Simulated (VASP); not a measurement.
# SiCl5 (F-43m) in VASP: further runs

SiCl5 is run at these levels: PBE; tasks: relaxation of cell and atoms, single point.

Everything below comes from runs of VASP 6.6.1. Logs are shortened: lines on timing, memory, paths and dates and some standing lists are left out, and cuts for length are marked.

## 1. The cell of the first run

Symmetry: F-43m, No. 216, cubic system. Conventional cell: a = 8.396 Å, b = 8.396 Å, c = 8.396 Å, α = 90.00°, β = 90.00°, γ = 90.00°. Within 4.6 Å of Si (site symmetry -43m) lie 16 Cl at 3.48 to 3.64 Å. Cl (site symmetry -43m) has 12 Cl at 3.48 Å and 4 Si at 3.64 Å within 4.6 Å. Within 3.9 Å of Cl (site symmetry 3m) lie 9 Cl at 2.97 to 3.48 Å and 3 Si at 3.48 Å.

The cell was generated, and may not be a known phase.

## 2. Relaxation of cell and atoms, PBE

File INCAR:

```
SYSTEM = SiCl5
PREC = Accurate
ENCUT = 500
EDIFF = 1E-7
ISMEAR = 0
SIGMA = 0.2
LREAL = .FALSE.
LASPH = .TRUE.
NELM = 120
ALGO = Normal
ISIF = 3
LWAVE = .FALSE.
LCHARG = .FALSE.
GGA = PE
IBRION = 2
NSW = 36
EDIFFG = -0.08
GGA_COMPAT = .FALSE.
NELMIN = 4
```

File KPOINTS:

```
regular mesh
0
G
  4 4 4
  0 0 0
```

File POSCAR:

```
SiCl5
1.0
    0.0000000000      4.1980878400      4.1980878400
    4.1980878400      0.0000000000      4.1980878400
    4.1980878400      4.1980878400      0.0000000000
Si Cl
1 5
Direct
    0.0000000000      0.0000000000      0.0000000000
    0.7500000000      0.7500000000      0.7500000000
    0.3750000000      0.3750000000      0.8750000000
    0.3750000000      0.8750000000      0.3750000000
    0.8750000000      0.3750000000      0.3750000000
    0.3750000000      0.3750000000      0.3750000000
```

Potentials or basis: VASP PAW PBE potentials, release 64 (Si, Cl).

Command:

```sh
> cat potpaw_PBE.64/Si/POTCAR potpaw_PBE.64/Cl/POTCAR > POTCAR
> mpirun -np 1 vasp_std > vasp.out
```

OUTCAR:

```text
SYSTEM = SiCl5
   PREC = Accurate
   ENCUT = 500
   EDIFF = 1E-7
   ISMEAR = 0
   LREAL = .FALSE.
   LASPH = .TRUE.
   NELM = 120
   ISIF = 3
   GGA = PE
   IBRION = 2
   NSW = 36
   EDIFFG = -0.08
   NELMIN = 4

 ion  position               nearest neighbor table
   1  0.000  0.000  0.000-
   2  0.750  0.750  0.750-
   3  0.375  0.375  0.875-
   4  0.375  0.875  0.375-
   5  0.875  0.375  0.375-
   6  0.375  0.375  0.375-

  LATTYP: Found a face centered cubic cell.
 ALAT       =     8.3961756800

  Lattice vectors:

 A1 = (   0.0000000000,   4.1980878400,   4.1980878400)
 A2 = (   4.1980878400,   0.0000000000,   4.1980878400)
 A3 = (   4.1980878400,   4.1980878400,   0.0000000000)

Analysis of symmetry for initial positions (statically):
=====================================================================
 Subroutine PRICEL returns:
 Original cell was already a primitive cell.

 Routine SETGRP: Setting up the symmetry group for a
 face centered cubic supercell.

 Subroutine GETGRP returns: Found 24 space group operations
 (whereof 24 operations were pure point group operations)
 out of a pool of 48 trial point group operations.

The static configuration has the point symmetry T_d .

Analysis of symmetry for dynamics (positions and initial velocities):
=====================================================================
 Subroutine PRICEL returns:
 Original cell was already a primitive cell.

 Routine SETGRP: Setting up the symmetry group for a
 face centered cubic supercell.

 Subroutine GETGRP returns: Found 24 space group operations
 (whereof 24 operations were pure point group operations)
 out of a pool of 48 trial point group operations.

The dynamic configuration has the point symmetry T_d .

 Subroutine INISYM returns: Found 24 space group operations
 (whereof 24 operations are pure point group operations),
 and found     1 'primitive' translations

----------------------------------------------------------------------------------------

                                     Primitive cell

  volume of cell :     147.9737

  direct lattice vectors                    reciprocal lattice vectors
     0.000000000  4.198087840  4.198087840    -0.119101843  0.119101843  0.119101843
     4.198087840  0.000000000  4.198087840     0.119101843 -0.119101843  0.119101843
     4.198087840  4.198087840  0.000000000     0.119101843  0.119101843 -0.119101843
[... 63 lines left out ...]
   NGX,Y,Z   is equivalent  to a cutoff of  13.44, 13.44, 13.44 a.u.
   NGXF,Y,Z  is equivalent  to a cutoff of  26.88, 26.88, 26.88 a.u.
 SYSTEM =  SiCl5
   PREC   = accura    normal or accurate (medium, high low for compatibility)
   ISTART =      0    job   : 0-new  1-cont  2-samecut
   ICHARG =      2    charge: 1-file 2-atom 10-const
   ISPIN  =      1    spin polarized calculation?
   LNONCOLLINEAR =      F non collinear calculations
   LSORBIT =      F    spin-orbit coupling
   LASPH  =      T    aspherical Exc in radial PAW
   ENCUT  =  500.0 eV  36.75 Ry    6.06 a.u.  10.82 10.82 10.82*2*pi/ulx,y,z
   NELM   =    120;   NELMIN=  4; NELMDL= -5     # of ELM steps
   EDIFF  = 0.1E-06   stopping-criterion for ELM
   LREAL  =      F    real-space projection
   EDIFFG = -.8E-01   stopping-criterion for IOM
   NSW    =     36    number of steps for IOM
   IBRION =      2    ionic relax: 0-MD 1-quasi-New 2-CG
   NFREE  =      1    steps in history (QN), initial steepest desc. (CG)
   ISIF   =      3    stress and relaxation
   ISYM   =      2    0-nonsym 1-usesym 2-fastsym
   POTIM  = 0.5000    time-step for ionic-motion
   TEBEG  =    0.0;   TEEND  =   0.0 temperature during run
   PSTRESS=    0.0 pullay stress
   NELECT =      39.0000    total number of electrons
   NUPDOWN=      -1.0000    fix difference up-down
   EMIN   =  10.00;   EMAX   =-10.00  energy-range for DOS
   EFERMI =   0.00;   METHOD = LEGACY
   ISMEAR =     0;   SIGMA  =   0.20  broadening in eV -4-tet -1-fermi 0-gaus
   EFERMI_NEDOS =   21; number of points for ismear=-14 and -15
   IALGO  =     38    algorithm
   IMIX   =      4    mixing-type and parameters
     AMIX     =   0.40;   BMIX     =  1.00
     AMIX_MAG =   1.60;   BMIX_MAG =  1.00
  volume/ion in A,a.u.               =      24.66       166.43
  Fermi-wavevector in a.u.,A,eV,Ry     =   1.049627  1.983507 14.989757  1.101716
  Thomas-Fermi vector in A             =   2.184597
   LORBIT       =      0    0 simple, 1 ext, 2 COOP (PROOUT), +10 PAW based schemes
   GGA     = PE    functional components
   LHFCALC =     F    Hartree Fock is set to
   AEXX    =    0.0000 exact exchange contribution
   IVDW    =     0    specifies the selected vdW correction
   LEPSILON=     F    determine dielectric tensor
   LRPA    =     F    only Hartree local field effects (RPA)
 conjugate gradient relaxation of ions
 non-spin polarized calculation
 Gauss-broadening in eV      SIGMA  =   0.20
  energy-cutoff  :      500.00
  volume of cell :      147.97
 maximum number of plane-waves:      3812
 NGX is ok and might be reduce to    48

--------------------------------------- Ionic step        1  -------------------------------------------

 number of electron      39.0000006 magnetization

 Free energy of the ion-electron system (eV)
  ---------------------------------------------------
  ext. energy  EPLUGINS =         0.00000000
  ---------------------------------------------------
  free energy    TOTEN  =       -10.26480927 eV

  energy without entropy =      -10.13647198  energy(sigma->0) =      -10.20064063

------------------------ aborting loop because EDIFF is reached ----------------------------------------

  FORCE on cell =-STRESS in cart. coord.  units (eV):
  Direction    XX          YY          ZZ          XY          YZ          ZX
  --------------------------------------------------------------------------------------
  -------------------------------------------------------------------------------------
  Total       -2.9816823     -2.9816823     -2.9816823     -0.0000000     -0.0000000     -0.0000000
  in kB      -32.2840034    -32.2840034    -32.2840034     -0.0000000     -0.0000000     -0.0000000
  external PRESSURE =     -32.2840034 kB  Pullay stress =       0.0000000 kB
[... 67 lines left out ...]
--------------------------------------- Ionic step        3  -------------------------------------------

 number of electron      38.9999995 magnetization

 Free energy of the ion-electron system (eV)
  ---------------------------------------------------
  ext. energy  EPLUGINS =         0.00000000
  ---------------------------------------------------
  free energy    TOTEN  =       -10.46115069 eV

  energy without entropy =      -10.36420208  energy(sigma->0) =      -10.41267639

 E-fermi :   2.6131     XC(G=0):  -9.3979

 val. band max:        2.5476284296   @ k =   0.5000   0.2500   0.0000
 cond. band min:       2.8901899269   @ k =   0.2500   0.2500   0.0000
 fundamental gap:      0.3425614973
 Fermi energy:         2.6131401164

 k-point     1 :       0.0000    0.0000    0.0000
  band No.  band energies     occupation
      1     -13.2333      2.00000
      2     -11.0617      2.00000
      3     -11.0617      2.00000
      4     -11.0617      2.00000
      5     -10.1429      2.00000
      6      -3.9075      2.00000
[... 230 lines left out ...]
  FREE ENERGIE OF THE ION-ELECTRON SYSTEM (eV)
  ---------------------------------------------------
  free  energy   TOTEN  =       -10.4611506885 eV

  energy  without entropy=      -10.3642020819  energy(sigma->0) =      -10.41267639

 reached required accuracy - stopping structural energy minimisation
```

It took 2.7 min on 1 thread of Intel Xeon 8481C, shared host; peak memory 0.32 GiB.

What came out:

| Property | Result |
| --- | --- |
| Free energy | -10.4612 eV |
| Relaxed volume | 21.89 Å³/atom |
| Relaxed cell | a = 5.705 Å, b = 5.705 Å, c = 5.705 Å, α = 60.00°, β = 60.00°, γ = 60.00° |
| Space group after relaxing (to 0.1 Å) | F-43m (No. 216) |
| Energy gained by relaxing | 32.7 meV/atom |
| Ionic steps | 3 |
| Pressure after relaxing | -0.2 GPa |
| Band gap on the k mesh | zero (an odd number of electrons rules out a gap without spin polarisation) |

Step by step:
```csv
step,energy change (eV),largest force (eV/Å),pressure (GPa),volume (Å³)
1,0.0000,0.0578,-3.23,147.97
2,-0.1610,0.0236,-1.59,137.58
3,-0.1963,0.0058,-0.15,131.33
```

Final structure:
```yaml
crystal:
  lattice:
    - [0.00000, 4.03439, 4.03439]
    - [4.03439, 0.00000, 4.03439]
    - [4.03439, 4.03439, 0.00000]
  atoms:
    - { symbol: Si, position: [0.00000, 0.00000, 0.00000] }
    - { symbol: Cl, position: [0.75000, 0.75000, 0.75000] }
    - { symbol: Cl, position: [0.37469, 0.37469, 0.87594] }
    - { symbol: Cl, position: [0.37469, 0.87594, 0.37469] }
    - { symbol: Cl, position: [0.87594, 0.37469, 0.37469] }
    - { symbol: Cl, position: [0.37469, 0.37469, 0.37469] }
```

Caveat: an odd number of electrons without spin polarisation forces a metal; a magnetic or distorted state may lie lower.

## 3. Single point, PBE

This run uses another cell than the first one, of 21.71 Å³/atom.

File INCAR:

```
SYSTEM = SiCl5
ALGO = Normal
EDIFF = 1E-6
ENCUT = 500
GGA = PE
GGA_COMPAT = .FALSE.
ISIF = 2
ISMEAR = 0
LASPH = .TRUE.
LCHARG = .TRUE.
LELF = .TRUE.
LREAL = .FALSE.
LVHAR = .TRUE.
LWAVE = .FALSE.
NBANDS = 28
NELM = 120
PREC = Accurate
SIGMA = 0.2
```

File KPOINTS:

```
k-points
0
G
  4 4 4
  0 0 0
```

File POSCAR:

```
SiCl5
1.0
    0.0000000000      4.0231481611      4.0231481611
    4.0231481611      0.0000000000      4.0231481611
    4.0231481611      4.0231481611      0.0000000000
Si Cl
1 5
Direct
    0.0000000000      0.0000000000      0.0000000000
    0.7500000000      0.7500000000      0.7500000000
    0.3750369577      0.3750369577      0.8748891268
    0.3750369577      0.8748891268      0.3750369577
    0.8748891268      0.3750369577      0.3750369577
    0.3750369577      0.3750369577      0.3750369577
```

Potentials or basis: VASP PAW PBE potentials, release 64 (Si, Cl).

Command:

```sh
> cat potpaw_PBE.64/Si/POTCAR potpaw_PBE.64/Cl/POTCAR > POTCAR
> mpirun -np 1 vasp_std > vasp.out
```

Wall time 37 s (1 thread of Intel Xeon 8481C, shared host); peak memory 0.25 GiB.

It converged, with:

* Free energy: -10.4546 eV
* Pressure: 0.1 GPa
* Largest force: 0.057 eV/Å
* Band gap on the k mesh: zero (an odd number of electrons rules out a gap without spin polarisation)

Forces in eV/Å, atoms in the order of the input:
```
Si   0.000  0.000  0.000
Cl   0.000  0.000  0.000
Cl   0.033  0.033 -0.033
Cl   0.033 -0.033  0.033
Cl  -0.033  0.033  0.033
Cl  -0.033 -0.033 -0.033
```

Levels at points of the mesh, in eV from the Fermi level:
| k point | band 15 | band 16 | band 17 | band 18 | band 19 | band 20 | band 21 | band 22 | band 23 | band 24 |
| --- | --- | --- | --- | --- | --- | --- | --- | --- | --- | --- |
| (0.00, 0.00, 0.00) | -1.33 | -0.14 | -0.14 | -0.14 | 0.33 | 0.33 | 0.33 | 2.09 | 2.09 | 2.09 |
| (0.50, 0.00, 0.00) | -2.08 | -1.09 | -0.47 | -0.47 | -0.12 | 0.48 | 0.48 | 1.41 | 2.00 | 2.00 |
| (0.50, 0.50, 0.00) | -1.92 | -1.85 | -0.65 | -0.43 | -0.43 | 0.32 | 0.32 | 1.40 | 1.78 | 1.78 |

Caveat: an odd number of electrons without spin polarisation forces a metal; a magnetic or distorted state may lie lower.

The gap in the log of VASP goes by the Fermi energy; the results here count the filled bands.